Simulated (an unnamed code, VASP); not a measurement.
AlCu3: VASP beside the unnamed code

```
CELL_PARAMETERS angstrom
3.64896 0.00000 0.00000
0.00000 3.64896 0.00000
0.00000 0.00000 3.64896
ATOMIC_POSITIONS crystal
Al 0.00000 0.00000 0.00000
Cu 0.50000 0.48930 0.00000
Cu 0.50000 0.00000 0.50000
Cu 0.00000 0.51070 0.50000
```

Change from the starting cell: mode 5 frozen in at -0.038 Å, equal normal strain along x, y and z +0.0167.

Alike in both runs: task single point; functional LDA; k mesh 12 × 12 × 12; occupations gaussian, width 0.15 eV; no spin polarisation.

```csv
,VASP,unnamed code
version,VASP 6.6.1,unnamed code
potentials or method,"VASP PAW LDA potentials, release 64 (Al, Cu), cutoff 520 eV","scalar-relativistic, plane waves, PAW"
valence electrons in the cell,36,60
```

The unnamed code gave:

* gap on the k mesh at the Fermi level (eV): none
* pressure (GPa): -7.3
* rms of the force components (eV/Å): 0.083

Problem. Which values does VASP return?

Solution. gap on the k mesh at the Fermi level (eV): none; pressure (GPa): -6.6; rms of the force components (eV/Å): 0.084.

LDA's correlation is that of Perdew and Zunger in VASP and of Perdew and Wang (1992) in the unnamed code. Atom by atom the forces differ by 0.001 eV/Å (rms over components). A gap of «none» marks a metal or a gap that the smearing closes. VASP's potentials hold 36 valence electrons a cell and the unnamed code's 60, so a difference there can come from the potentials and not from the codes.

Run times:

|  | VASP | unnamed code |
| --- | --- | --- |
| wall time | not given | 32 s |
| run on | 1 core | 2 threads |
| processor | Intel Xeon Platinum 8488C (Sapphire Rapids) | Arm Neoverse V1 |
| launch command | `mpirun -np 1 vasp_std > vasp.out` | `dft run input.yaml --threads 2 --pin off --max-ram 4096MiB --backend cpu --events-out ev --progress --plain --runs-dir out` |

Each time is that of a single run on a host shared with other jobs, which can slow it. A time includes anything else that the run computed. The unnamed code was a development build.
